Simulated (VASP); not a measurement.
A run of VASP 6.6.1 is set up as follows.

The input INCAR:

```
PREC = Accurate
ENCUT = 600
EDIFF = 1E-7
ISMEAR = 0
SIGMA = 0.1
LREAL = F
LASPH = T
NELM = 60
ALGO = Fast
ISIF = 3
LWAVE = F
LCHARG = F
GGA = PE
IBRION = 2
NSW = 90
EDIFFG = -0.025
```

KPOINTS

```
Automatic mesh
0
Gamma
  14 14 8
```

Contents of POSCAR:

```
Ta
1.0
    1.6718366015     -2.3484497245      0.0000000000
    1.6718366015      2.3484497245      0.0000000000
    0.0000000000      0.0000000000      4.6711318604
Ta
2
Direct
    0.0000000000      0.5000000000      0.2500423661
    0.5000000000      0.0000000000      0.7499576339
```

Potentials or basis: VASP PAW PBE potentials, release 64 (Ta_pv).

Command:

```bash
$ cat potpaw_PBE.64/Ta_pv/POTCAR > POTCAR
$ mpirun -np 1 vasp_std > vasp.out
```

Task: Estimate the space group after relaxing (to 0.1 Å).

Result: Im-3m (No. 229).

Task: Predict the band gap on the k mesh.

Result: Zero (bands 11 and 12 overlap by 2.90 eV).

Task: Predict the relaxed cell.

Result: a = 2.871 Å, b = 2.871 Å, c = 4.699 Å, α = 90.00°, β = 90.00°, γ = 109.21°.

Task: What does it give for the relaxed volume?

Result: 18.29 Å³/atom.

Step by step:
```
step  energy change (eV)  largest force (eV/Å)  pressure (GPa)  volume (Å³)
   1              0.0000                0.0024           -0.52        36.68
   2             -0.0004                0.0012            1.27        36.36
   3             -0.0008                0.0018            0.49        36.49
   4             -0.0012                0.0000           -0.15        36.62
   5             -0.0013                0.0005            0.02        36.58
```

Caveat: the cell differs from its parent crystal (atoms taken out); spin-orbit coupling is left out, which moves the levels of the heavy elements.

Timing: the PBE cell relaxation behind this (2 atoms in its input) took 6.9 min of wall time on one MPI rank of Intel Xeon 6975P-C (Granite Rapids). The host was shared with other jobs, which can slow a run.
